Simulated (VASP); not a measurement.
# In (I4/mmm) in VASP: single point with LDA

Aim: the single point of In with LDA.

Everything below comes from runs of VASP 6.6.1. Logs are shortened: lines on timing, memory, paths and dates and some standing lists are left out, and cuts for length are marked.

### 1 The cell of the first run

Symmetry: I4/mmm, No. 139, tetragonal system. The conventional cell has a = 3.252 Å, b = 3.252 Å, c = 4.948 Å, α = 90.00°, β = 90.00°, γ = 90.00°. In (site symmetry 4/mmm) has 12 In at 3.25 to 3.38 Å within 4.3 Å.

### 2 Single point, LDA

The input, INCAR:

```
ALGO = Normal
EDIFF = 1E-6
ENCUT = 500
GGA_COMPAT = False
ISIF = 2
ISMEAR = 0
LASPH = True
LCHARG = False
LREAL = False
LWAVE = False
NBANDS = 12
NELM = 120
PREC = Accurate
SIGMA = 0.1
```

The input, KPOINTS:

```
k-points
0
Gamma
  8 8 8
```

The input, POSCAR:

```
In
1.0
   -1.6261500000      1.6261500000      2.4739500000
    1.6261500000     -1.6261500000      2.4739500000
    1.6261500000      1.6261500000     -2.4739500000
In
1
Direct
    0.0000000000      0.0000000000      0.0000000000
```

Potentials or basis: VASP PAW LDA potentials, release 64 (In_d).

Run with:

```bash
> cat potpaw_LDA.64/In_d/POTCAR > POTCAR
> mpirun -np 1 vasp_std > vasp.out
```

OUTCAR:

```text
EDIFF = 1E-6
   ENCUT = 500
   ISIF = 2
   ISMEAR = 0
   LASPH = True
   LREAL = False
   NELM = 120
   PREC = Accurate

 ion  position               nearest neighbor table
   1  0.000  0.000  0.000-

  LATTYP: Found a body centered tetragonal cell.
 ALAT       =     3.2523000000
 C/A-ratio  =     1.5213541186

  Lattice vectors:

 A1 = (  -1.6261500000,   1.6261500000,   2.4739500000)
 A2 = (   1.6261500000,  -1.6261500000,   2.4739500000)
 A3 = (   1.6261500000,   1.6261500000,  -2.4739500000)

Analysis of symmetry for initial positions (statically):
=====================================================================
 Subroutine PRICEL returns:
 Original cell was already a primitive cell.

 Routine SETGRP: Setting up the symmetry group for a
 body centered tetragonal supercell.

 Subroutine GETGRP returns: Found 16 space group operations
 (whereof 16 operations were pure point group operations)
 out of a pool of 16 trial point group operations.

The static configuration has the point symmetry D_4h.

Analysis of symmetry for dynamics (positions and initial velocities):
=====================================================================
 Subroutine PRICEL returns:
 Original cell was already a primitive cell.

 Routine SETGRP: Setting up the symmetry group for a
 body centered tetragonal supercell.

 Subroutine GETGRP returns: Found 16 space group operations
 (whereof 16 operations were pure point group operations)
 out of a pool of 16 trial point group operations.

The dynamic configuration has the point symmetry D_4h.

 Subroutine INISYM returns: Found 16 space group operations
 (whereof 16 operations are pure point group operations),
 and found     1 'primitive' translations

----------------------------------------------------------------------------------------

                                     Primitive cell

  volume of cell :      26.1681

  direct lattice vectors                    reciprocal lattice vectors
    -1.626150000  1.626150000  2.473950000     0.000000000  0.307474710  0.202105944
     1.626150000 -1.626150000  2.473950000     0.307474710  0.000000000  0.202105944
     1.626150000  1.626150000 -2.473950000     0.307474710  0.307474710  0.000000000

  length of vectors
     3.377744254  3.377744254  3.377744254     0.367950418  0.367950418  0.434834905

  position of ions in fractional coordinates (direct lattice)
     0.000000000  0.000000000  0.000000000

  ion indices of the primitive-cell ions
   primitive index   ion index
                 1           1

----------------------------------------------------------------------------------------

 KPOINTS: k-points

Automatic generation of k-mesh.
 Grid dimensions read from file:
 generate k-points for:    8    8    8

 Generating k-lattice:

  Cartesian coordinates                     Fractional coordinates (reciprocal lattice)
     0.000000000  0.038434339  0.025263243     0.125000000  0.000000000 -0.000000000
     0.038434339  0.000000000  0.025263243     0.000000000  0.125000000 -0.000000000
     0.038434339  0.038434339  0.000000000     0.000000000  0.000000000  0.125000000

  Length of vectors
     0.045993802  0.045993802  0.054354363

  Shift w.r.t. Gamma in fractional coordinates (k-lattice)
     0.000000000  0.000000000  0.000000000

 Subroutine IBZKPT returns following result:
 ===========================================

 Found     59 irreducible k-points:

 Following reciprocal coordinates:
            Coordinates               Weight
  0.000000  0.000000  0.000000      1.000000
  0.125000 -0.000000  0.000000      8.000000
  0.250000 -0.000000  0.000000      8.000000
  0.375000 -0.000000  0.000000      8.000000
  0.500000 -0.000000  0.000000      4.000000
  0.125000  0.125000  0.000000      8.000000
[... 16 lines left out ...]
  0.250000  0.125000  0.125000     16.000000
  0.375000  0.125000  0.125000      8.000000
 [... further k-points ...]
   k-points           NKPTS =     59   k-points in BZ     NKDIM =     59   number of bands    NBANDS=     12
   number of dos      NEDOS =    301   number of ions     NIONS =      1
   total plane-waves  NPLWV =  21952
   dimension x,y,z NGX =    28 NGY =   28 NGZ =   28
   dimension x,y,z NGXF=    56 NGYF=   56 NGZF=   56
   ions per type =               1
   NGX,Y,Z   is equivalent  to a cutoff of  13.78, 13.78, 13.78 a.u.
   NGXF,Y,Z  is equivalent  to a cutoff of  27.56, 27.56, 27.56 a.u.
 SYSTEM =  unknown system
   PREC   = accura    normal or accurate (medium, high low for compatibility)
   ISTART =      0    job   : 0-new  1-cont  2-samecut
   ICHARG =      2    charge: 1-file 2-atom 10-const
   ISPIN  =      1    spin polarized calculation?
   LNONCOLLINEAR =      F non collinear calculations
   LSORBIT =      F    spin-orbit coupling
   LASPH  =      T    aspherical Exc in radial PAW
   ENCUT  =  500.0 eV  36.75 Ry    6.06 a.u.   6.16  6.16  6.16*2*pi/ulx,y,z
   NELM   =    120;   NELMIN=  2; NELMDL= -5     # of ELM steps
   EDIFF  = 0.1E-05   stopping-criterion for ELM
   LREAL  =      F    real-space projection
   EDIFFG = 0.1E-04   stopping-criterion for IOM
   NSW    =      0    number of steps for IOM
   IBRION =     -1    ionic relax: 0-MD 1-quasi-New 2-CG
   NFREE  =      0    steps in history (QN), initial steepest desc. (CG)
   ISIF   =      2    stress and relaxation
   ISYM   =      2    0-nonsym 1-usesym 2-fastsym
   POTIM  = 0.5000    time-step for ionic-motion
   TEBEG  =    0.0;   TEEND  =   0.0 temperature during run
   PSTRESS=    0.0 pullay stress
   NELECT =      13.0000    total number of electrons
   NUPDOWN=      -1.0000    fix difference up-down
   EMIN   =  10.00;   EMAX   =-10.00  energy-range for DOS
   EFERMI =   0.00;   METHOD = LEGACY
   ISMEAR =     0;   SIGMA  =   0.10  broadening in eV -4-tet -1-fermi 0-gaus
   EFERMI_NEDOS =   21; number of points for ismear=-14 and -15
   IALGO  =     38    algorithm
   IMIX   =      4    mixing-type and parameters
     AMIX     =   0.40;   BMIX     =  1.00
     AMIX_MAG =   1.60;   BMIX_MAG =  1.00
  volume/ion in A,a.u.               =      26.17       176.59
  Fermi-wavevector in a.u.,A,eV,Ry     =   1.296578  2.450177 22.872944  1.681114
  Thomas-Fermi vector in A             =   2.428025
   LORBIT       =      0    0 simple, 1 ext, 2 COOP (PROOUT), +10 PAW based schemes
   GGA     = CA    functional components
   LHFCALC =     F    Hartree Fock is set to
   AEXX    =    0.0000 exact exchange contribution
   IVDW    =     0    specifies the selected vdW correction
   LEPSILON=     F    determine dielectric tensor
   LRPA    =     F    only Hartree local field effects (RPA)
 non-spin polarized calculation
 Gauss-broadening in eV      SIGMA  =   0.10
  energy-cutoff  :      500.00
  volume of cell :       26.17
 maximum number of plane-waves:       672
 NGX is ok and might be reduce to    28

 number of electron      13.0000006 magnetization

 Free energy of the ion-electron system (eV)
  ---------------------------------------------------
  ext. energy  EPLUGINS =         0.00000000
  ---------------------------------------------------
  free energy    TOTEN  =        -3.19872303 eV

  energy without entropy =       -3.19625327  energy(sigma->0) =       -3.19748815

 E-fermi :   7.2752     XC(G=0): -10.5263

 val. band max:        7.1886175331   @ k =  -0.3750   0.3750   0.3750
 cond. band min:       7.2963363137   @ k =  -0.3750   0.3750   0.2500
 fundamental gap:      0.1077187805
 Fermi energy:         7.2752099730

 k-point     1 :       0.0000    0.0000    0.0000
  band No.  band energies     occupation
      1      -7.4122      2.00000
      2      -7.3042      2.00000
      3      -7.3042      2.00000
      4      -7.2202      2.00000
      5      -7.1167      2.00000
      6      -2.3493      2.00000
      7      17.6313      0.00000
      8      17.6313      0.00000
      9      17.7904      0.00000
     10      18.8996      0.00000
     11      21.2188      0.00000
     12      21.3520      0.00000

 k-point     2 :       0.1250   -0.0000    0.0000
  band No.  band energies     occupation
      1      -7.3909      2.00000
      2      -7.3071      2.00000
      3      -7.2814      2.00000
      4      -7.2114      2.00000
      5      -7.1249      2.00000
      6      -2.0058      2.00000
      7      14.5549      0.00000
      8      17.0210      0.00000
      9      17.2779      0.00000
     10      18.6483      0.00000
     11      21.1891      0.00000
     12      22.1888      0.00000

 k-point     3 :       0.2500   -0.0000    0.0000
  band No.  band energies     occupation
      1      -7.3768      2.00000
      2      -7.3317      2.00000
      3      -7.2564      2.00000
      4      -7.1411      2.00000
      5      -7.1134      2.00000
      6      -0.9575      2.00000
      7      10.3427      0.00000
      8      15.8556      0.00000
      9      16.7237      0.00000
     10      18.5747      0.00000
     11      19.7956      0.00000
     12      22.2717      0.00000
[... 286 lines left out ...]
 k-point    23 :       0.2500    0.1250    0.1250
  band No.  band energies     occupation
      1      -7.3635      2.00000
      2      -7.3130      2.00000
      3      -7.2338      2.00000
      4      -7.1313      2.00000
      5      -7.0326      2.00000
      6       1.7596      2.00000
      7       7.5007      0.00143
      8      11.1123      0.00000
      9      13.4589      0.00000
     10      17.2311      0.00000
     11      19.3746      0.00000
     12      21.4558      0.00000

 k-point    24 :       0.3750    0.1250    0.1250
  band No.  band energies     occupation
      1      -7.3531      2.00000
      2      -7.3394      2.00000
      3      -7.2017      2.00000
      4      -7.1564      2.00000
      5      -6.9950      2.00000
      6       3.6757      2.00000
      7       4.9351      2.00000
      8      11.3925      0.00000
      9      12.5124      0.00000
     10      16.9766      0.00000
     11      19.2578      0.00000
     12      24.7219      0.00000

 [... further k-points ...]
[... 5 lines left out ...]
  --------------------------------------------------------------------------------------
  -------------------------------------------------------------------------------------
  Total       -0.6622385     -0.6622385     -0.0066004      0.0000000      0.0000000      0.0000000
  in kB      -40.5464529    -40.5464529     -0.4041169      0.0000000      0.0000000      0.0000000
  external PRESSURE =     -27.1656742 kB  Pullay stress =       0.0000000 kB

 VOLUME and BASIS-vectors are now :
 -----------------------------------------------------------------------------
  energy-cutoff  :      500.00
  volume of cell :       26.17
      direct lattice vectors                 reciprocal lattice vectors
    -1.626150000  1.626150000  2.473950000     0.000000000  0.307474710  0.202105944
     1.626150000 -1.626150000  2.473950000     0.307474710  0.000000000  0.202105944
     1.626150000  1.626150000 -2.473950000     0.307474710  0.307474710  0.000000000

 POSITION                                       TOTAL-FORCE (eV/Angst)
 -----------------------------------------------------------------------------------
      0.00000      0.00000      0.00000        -0.000000      0.000000     -0.000000
 -----------------------------------------------------------------------------------
    total drift:                               -0.000000     -0.000000     -0.000000

  FREE ENERGIE OF THE ION-ELECTRON SYSTEM (eV)
  ---------------------------------------------------
  free  energy   TOTEN  =        -3.1987230310 eV

  energy  without entropy=       -3.1962532693  energy(sigma->0) =       -3.19748815
```

Run time: 12 s. Hardware: 1 thread of Intel Xeon 8481C, shared host; peak memory 0.15 GiB.

What came out:

```yaml
Free_energy: -3.1987 eV
Pressure: -2.7 GPa
Band_gap_on_the_k_mesh: zero (an odd number of electrons rules out a gap without spin polarisation)
```

Levels at points of the mesh, in eV from the Fermi level:
```csv
k point,band 3,band 4,band 5,band 6,band 7,band 8,band 9,band 10
"(0.00, 0.00, 0.00)",-14.58,-14.50,-14.39,-9.62,10.36,10.36,10.52,11.62
"(0.50, 0.00, 0.00)",-14.56,-14.30,-14.26,-4.43,-3.41,7.38,8.97,11.14
"(0.50, 0.50, 0.00)",-14.30,-14.28,-14.20,-2.01,-1.80,3.41,3.85,7.03
"(0.50, 0.50, 0.50)",-14.29,-14.25,-14.25,-3.06,-2.72,4.61,4.61,8.20
```

Caveat: spin-orbit coupling is left out, which moves the levels of the heavy elements.

The gap in the log of VASP goes by the Fermi energy; the results here count the filled bands.